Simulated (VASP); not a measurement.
# TiW2N3 (R32) in VASP: single point with PBE

Aim: the single point of TiW2N3 with PBE.

Everything below comes from runs of VASP 6.6.1. Logs are shortened: lines on timing, memory, paths and dates and some standing lists are left out, and cuts for length are marked.

**1. The cell of the first run**

Symmetry: R32, No. 155, trigonal system. The conventional cell has a = 4.968 Å, b = 4.968 Å, c = 8.446 Å, α = 90.00°, β = 90.00°, γ = 120.00°. Within 2.9 Å of Ti (site symmetry 32) lie 6 N at 2.17 Å and 8 W at 2.80 to 2.87 Å. W (site symmetry 3) has 6 N at 2.16 to 2.19 Å and 4 Ti at 2.80 to 2.87 Å and 4 W at 2.85 to 2.87 Å within 2.9 Å. N (site symmetry 2) has 4 W at 2.16 to 2.19 Å and 2 Ti at 2.17 Å and 8 N at 2.82 to 2.87 Å within 2.9 Å.

**2. Single point, PBE**

The input, INCAR:

```
SYSTEM = TiW2N3
  PREC = Accurate
  ENCUT = 600
  EDIFF = 1E-6
  ISMEAR = 1
  SIGMA = 0.15
  LREAL = .False.
  LASPH = .True.
  NELM = 120
  ALGO = Normal
  ISIF = 2
  LWAVE = .False.
  LCHARG = .False.
  GGA = PE
  NBANDS = 36
  GGA_COMPAT = .False.
```

The input, KPOINTS:

```
regular mesh
0
Gamma
  12 12 12
  0 0 0
```

The input, POSCAR:

```
TiW2N3
1.0
    2.4839471112      1.4341075333      2.8153173500
   -2.4839471112      1.4341075333      2.8153173500
    0.0000000000     -2.8682150666      2.8153173500
Ti W N
1 2 3
Direct
    0.5000000000      0.5000000000      0.5000000000
    0.1687816483      0.1687816483      0.1687816483
    0.8312183517      0.8312183517      0.8312183517
    0.6658938619      0.0000000000      0.3341061381
    0.0000000000      0.3341061381      0.6658938619
    0.3341061381      0.6658938619      0.0000000000
```

Potentials or basis: VASP PAW PBE potentials, release 64 (Ti_sv, W_sv, N).

The run is started by

```console
$ cat potpaw_PBE.64/Ti_sv/POTCAR potpaw_PBE.64/W_sv/POTCAR potpaw_PBE.64/N/POTCAR > POTCAR
$ mpirun -np 1 vasp_std > vasp.out
```

OUTCAR:

```text
SYSTEM = TiW2N3
   PREC = Accurate
   ENCUT = 600
   EDIFF = 1E-6
   ISMEAR = 1
   LREAL = .False.
   LASPH = .True.
   NELM = 120
   ISIF = 2
   GGA = PE

 ion  position               nearest neighbor table
   1  0.500  0.500  0.500-   6 2.17   6 2.17   4 2.17   5 2.17   4 2.17   5 2.17   2 2.80   3 2.80
                             3 2.87   2 2.87   3 2.87   2 2.87   3 2.87   2 2.87
   2  0.169  0.169  0.169-   6 2.16   5 2.16   4 2.16   5 2.19   4 2.19   6 2.19   1 2.80   3 2.85
                             1 2.87   1 2.87   1 2.87   3 2.87   3 2.87   3 2.87
   3  0.831  0.831  0.831-   6 2.16   4 2.16   5 2.16   4 2.19   5 2.19   6 2.19   1 2.80   2 2.85
                             1 2.87   1 2.87   1 2.87   2 2.87   2 2.87   2 2.87
   4  0.666  0.000  0.334-   3 2.16   2 2.16   1 2.17   1 2.17   3 2.19   2 2.19
   5  0.000  0.334  0.666-   2 2.16   3 2.16   1 2.17   1 2.17   3 2.19   2 2.19
   6  0.334  0.666  0.000-   2 2.16   3 2.16   1 2.17   1 2.17   2 2.19   3 2.19

  LATTYP: Found a trigonal (rhomboedric) cell.
 ALAT       =     4.0190383737
 COS(alpha) =     0.2360404241

  Lattice vectors:

 A1 = (   2.4839471112,   1.4341075333,   2.8153173500)
 A2 = (  -2.4839471112,   1.4341075333,   2.8153173500)
 A3 = (   0.0000000000,  -2.8682150666,   2.8153173500)

Analysis of symmetry for initial positions (statically):
=====================================================================
 Subroutine PRICEL returns:
 Original cell was already a primitive cell.

 Routine SETGRP: Setting up the symmetry group for a
 trigonal (rhombohedral) supercell.

 Subroutine GETGRP returns: Found  6 space group operations
 (whereof  6 operations were pure point group operations)
 out of a pool of 12 trial point group operations.

The static configuration has the point symmetry D_3 .

Analysis of symmetry for dynamics (positions and initial velocities):
=====================================================================
 Subroutine PRICEL returns:
 Original cell was already a primitive cell.

 Routine SETGRP: Setting up the symmetry group for a
 trigonal (rhombohedral) supercell.

 Subroutine GETGRP returns: Found  6 space group operations
 (whereof  6 operations were pure point group operations)
 out of a pool of 12 trial point group operations.

The dynamic configuration has the point symmetry D_3 .

 Subroutine INISYM returns: Found  6 space group operations
 (whereof  6 operations are pure point group operations),
 and found     1 'primitive' translations

----------------------------------------------------------------------------------------

                                     Primitive cell

  volume of cell :      60.1731

  direct lattice vectors                    reciprocal lattice vectors
     2.483947111  1.434107533  2.815317350     0.201292531  0.116216297  0.118399914
    -2.483947111  1.434107533  2.815317350    -0.201292531  0.116216297  0.118399914
     0.000000000 -2.868215067  2.815317350     0.000000000 -0.232432594  0.118399914

  length of vectors
     4.019038374  4.019038374  4.019038374     0.260851395  0.260851395  0.260851395

  position of ions in fractional coordinates (direct lattice)
     0.500000000  0.500000000  0.500000000
     0.168781648  0.168781648  0.168781648
     0.831218352  0.831218352  0.831218352
     0.665893862  0.000000000  0.334106138
     1.000000000  0.334106138  0.665893862
     0.334106138  0.665893862  1.000000000

  ion indices of the primitive-cell ions
   primitive index   ion index
                 1           1
                 2           2
                 3           3
                 4           4
                 5           5
                 6           6

----------------------------------------------------------------------------------------

 KPOINTS: regular mesh

Automatic generation of k-mesh.
 Grid dimensions read from file:
 generate k-points for:   12   12   12

 Generating k-lattice:

  Cartesian coordinates                     Fractional coordinates (reciprocal lattice)
     0.016774378  0.009684691  0.009866660     0.083333333  0.000000000  0.000000000
    -0.016774378  0.009684691  0.009866660     0.000000000  0.083333333  0.000000000
     0.000000000 -0.019369383  0.009866660     0.000000000  0.000000000  0.083333333

  Length of vectors
     0.021737616  0.021737616  0.021737616

  Shift w.r.t. Gamma in fractional coordinates (k-lattice)
     0.000000000  0.000000000  0.000000000

 Subroutine IBZKPT returns following result:
 ===========================================

 Found    189 irreducible k-points:

 Following reciprocal coordinates:
            Coordinates               Weight
  0.000000  0.000000  0.000000      1.000000
  0.083333  0.000000  0.000000      6.000000
  0.166667  0.000000  0.000000      6.000000
  0.250000  0.000000  0.000000      6.000000
  0.333333  0.000000  0.000000      6.000000
  0.416667  0.000000  0.000000      6.000000
[... 16 lines left out ...]
  0.500000  0.166667 -0.000000     12.000000
 -0.416667  0.166667  0.000000     12.000000
 [... further k-points ...]
   k-points           NKPTS =    189   k-points in BZ     NKDIM =    189   number of bands    NBANDS=     36
   number of dos      NEDOS =    301   number of ions     NIONS =      6
   total plane-waves  NPLWV =  32768
   dimension x,y,z NGX =    32 NGY =   32 NGZ =   32
   dimension x,y,z NGXF=    64 NGYF=   64 NGZF=   64
   ions per type =               1   2   3
   NGX,Y,Z   is equivalent  to a cutoff of  13.24, 13.24, 13.24 a.u.
   NGXF,Y,Z  is equivalent  to a cutoff of  26.47, 26.47, 26.47 a.u.
 SYSTEM =  TiW2N3
   PREC   = accura    normal or accurate (medium, high low for compatibility)
   ISTART =      0    job   : 0-new  1-cont  2-samecut
   ICHARG =      2    charge: 1-file 2-atom 10-const
   ISPIN  =      1    spin polarized calculation?
   LNONCOLLINEAR =      F non collinear calculations
   LSORBIT =      F    spin-orbit coupling
   LASPH  =      T    aspherical Exc in radial PAW
   ENCUT  =  600.0 eV  44.10 Ry    6.64 a.u.   8.03  8.03  8.03*2*pi/ulx,y,z
   NELM   =    120;   NELMIN=  2; NELMDL= -5     # of ELM steps
   EDIFF  = 0.1E-05   stopping-criterion for ELM
   LREAL  =      F    real-space projection
   EDIFFG = 0.1E-04   stopping-criterion for IOM
   NSW    =      0    number of steps for IOM
   IBRION =     -1    ionic relax: 0-MD 1-quasi-New 2-CG
   NFREE  =      0    steps in history (QN), initial steepest desc. (CG)
   ISIF   =      2    stress and relaxation
   ISYM   =      2    0-nonsym 1-usesym 2-fastsym
   POTIM  = 0.5000    time-step for ionic-motion
   TEBEG  =    0.0;   TEEND  =   0.0 temperature during run
   PSTRESS=    0.0 pullay stress
   NELECT =      55.0000    total number of electrons
   NUPDOWN=      -1.0000    fix difference up-down
   EMIN   =  10.00;   EMAX   =-10.00  energy-range for DOS
   EFERMI =   0.00;   METHOD = LEGACY
   ISMEAR =     1;   SIGMA  =   0.15  broadening in eV -4-tet -1-fermi 0-gaus
   EFERMI_NEDOS =   21; number of points for ismear=-14 and -15
   IALGO  =     38    algorithm
   IMIX   =      4    mixing-type and parameters
     AMIX     =   0.40;   BMIX     =  1.00
     AMIX_MAG =   1.60;   BMIX_MAG =  1.00
  volume/ion in A,a.u.               =      10.03        67.68
  Fermi-wavevector in a.u.,A,eV,Ry     =   1.588772  3.002343 34.343766  2.524196
  Thomas-Fermi vector in A             =   2.687724
   LORBIT       =      0    0 simple, 1 ext, 2 COOP (PROOUT), +10 PAW based schemes
   GGA     = PE    functional components
   LHFCALC =     F    Hartree Fock is set to
   AEXX    =    0.0000 exact exchange contribution
   IVDW    =     0    specifies the selected vdW correction
   LEPSILON=     F    determine dielectric tensor
   LRPA    =     F    only Hartree local field effects (RPA)
 non-spin polarized calculation
 Methfessel and Paxton  Order N= 1 SIGMA  =   0.15
  energy-cutoff  :      600.00
  volume of cell :       60.17
 maximum number of plane-waves:      2027
   NGX = 17   NGY = 17   NGZ = 17

 number of electron      55.0000002 magnetization

 Free energy of the ion-electron system (eV)
  ---------------------------------------------------
  ext. energy  EPLUGINS =         0.00000000
  ---------------------------------------------------
  free energy    TOTEN  =       -63.42578820 eV

  energy without entropy =      -63.42516171  energy(sigma->0) =      -63.42557937

 E-fermi :  12.5119     XC(G=0): -13.6107

 val. band max:       12.5104984459   @ k =  -0.4167   0.5000   0.1667
 cond. band min:      12.5240382647   @ k =  -0.3333  -0.4167   0.2500
 fundamental gap:      0.0135398188
 Fermi energy:        12.5118891276

 k-point     1 :       0.0000    0.0000    0.0000
  band No.  band energies     occupation
      1     -63.1861      2.00000
      2     -63.1157      2.00000
      3     -45.2344      2.00000
      4     -27.7216      2.00000
      5     -27.5268      2.00000
      6     -27.5268      2.00000
[... 28 lines left out ...]
     35      15.2120     -0.00000
     36      15.2120     -0.00000

 k-point     2 :       0.0833    0.0000    0.0000
  band No.  band energies     occupation
      1     -63.1852      2.00000
      2     -63.1166      2.00000
      3     -45.2343      2.00000
      4     -27.7251      2.00000
      5     -27.5294      2.00000
      6     -27.5247      2.00000
[... 28 lines left out ...]
     35      15.1582     -0.00000
     36      15.1975     -0.00000

 k-point     3 :       0.1667    0.0000    0.0000
  band No.  band energies     occupation
      1     -63.1827      2.00000
      2     -63.1191      2.00000
      3     -45.2343      2.00000
      4     -27.7344      2.00000
      5     -27.5351      2.00000
      6     -27.5195      2.00000
[... 28 lines left out ...]
     35      15.2065     -0.00000
     36      15.5540      0.00000
[... 742 lines left out ...]
 k-point    23 :       0.5000    0.1667   -0.0000
  band No.  band energies     occupation
      1     -63.1661      2.00000
      2     -63.1351      2.00000
      3     -45.2339      2.00000
      4     -27.7829      2.00000
      5     -27.5859      2.00000
      6     -27.4692      2.00000
[... 28 lines left out ...]
     35      15.3574     -0.00000
     36      15.7816      0.00000

 k-point    24 :      -0.4167    0.1667    0.0000
  band No.  band energies     occupation
      1     -63.1658      2.00000
      2     -63.1355      2.00000
      3     -45.2340      2.00000
      4     -27.7794      2.00000
      5     -27.5844      2.00000
      6     -27.4707      2.00000
[... 28 lines left out ...]
     35      15.4101     -0.00000
     36      15.7642      0.00000

 [... further k-points ...]

------------------------ aborting loop because EDIFF is reached ----------------------------------------

  FORCE on cell =-STRESS in cart. coord.  units (eV):
  Direction    XX          YY          ZZ          XY          YZ          ZX
  --------------------------------------------------------------------------------------
  -------------------------------------------------------------------------------------
  Total        0.2841954      0.2841954      0.3115871      0.0000000      0.0000000      0.0000000
  in kB        7.5670214      7.5670214      8.2963557      0.0000000      0.0000000      0.0000000
  external PRESSURE =       7.8101328 kB  Pullay stress =       0.0000000 kB

 VOLUME and BASIS-vectors are now :
 -----------------------------------------------------------------------------
  energy-cutoff  :      600.00
  volume of cell :       60.17
      direct lattice vectors                 reciprocal lattice vectors
     2.483947111  1.434107533  2.815317350     0.201292531  0.116216297  0.118399914
    -2.483947111  1.434107533  2.815317350    -0.201292531  0.116216297  0.118399914
     0.000000000 -2.868215067  2.815317350     0.000000000 -0.232432594  0.118399914

 POSITION                                       TOTAL-FORCE (eV/Angst)
 -----------------------------------------------------------------------------------
      0.00000      0.00000      4.22298         0.000000      0.000000      0.000000
      0.00000      0.00000      1.42552         0.000000      0.000000      0.047895
      0.00000      0.00000      7.02043         0.000000      0.000000     -0.047895
      1.65405     -0.00332      2.81532        -0.007350     -0.012731      0.000000
     -0.82990     -1.43078      2.81532        -0.007350      0.012731      0.000000
     -0.82414      1.43411      2.81532         0.014701      0.000000     -0.000000
 -----------------------------------------------------------------------------------
    total drift:                                0.000000      0.000000      0.000000

  FREE ENERGIE OF THE ION-ELECTRON SYSTEM (eV)
  ---------------------------------------------------
  free  energy   TOTEN  =       -63.4257881974 eV

  energy  without entropy=      -63.4251617094  energy(sigma->0) =      -63.42557937
```

Run time: 7.6 min. Hardware: 1 thread of Oxide Virtual Turin-like, shared host; peak memory 0.48 GiB.

Results:

```
Free energy            : -63.4258 eV
Pressure               : 0.8 GPa
Largest force          : 0.048 eV/Å
Band gap on the k mesh : zero (an odd number of electrons rules out a gap without spin polarisation)
```

Forces on the atoms (eV/Å):
```
Ti   0.000  0.000  0.000
W    0.000  0.000  0.048
W    0.000  0.000 -0.048
N   -0.007 -0.013  0.000
N   -0.007  0.013  0.000
N    0.015  0.000  0.000
```

Caveat: spin-orbit coupling is left out, which moves the levels of the heavy elements; an odd number of electrons without spin polarisation forces a metal; a magnetic or distorted state may lie lower.
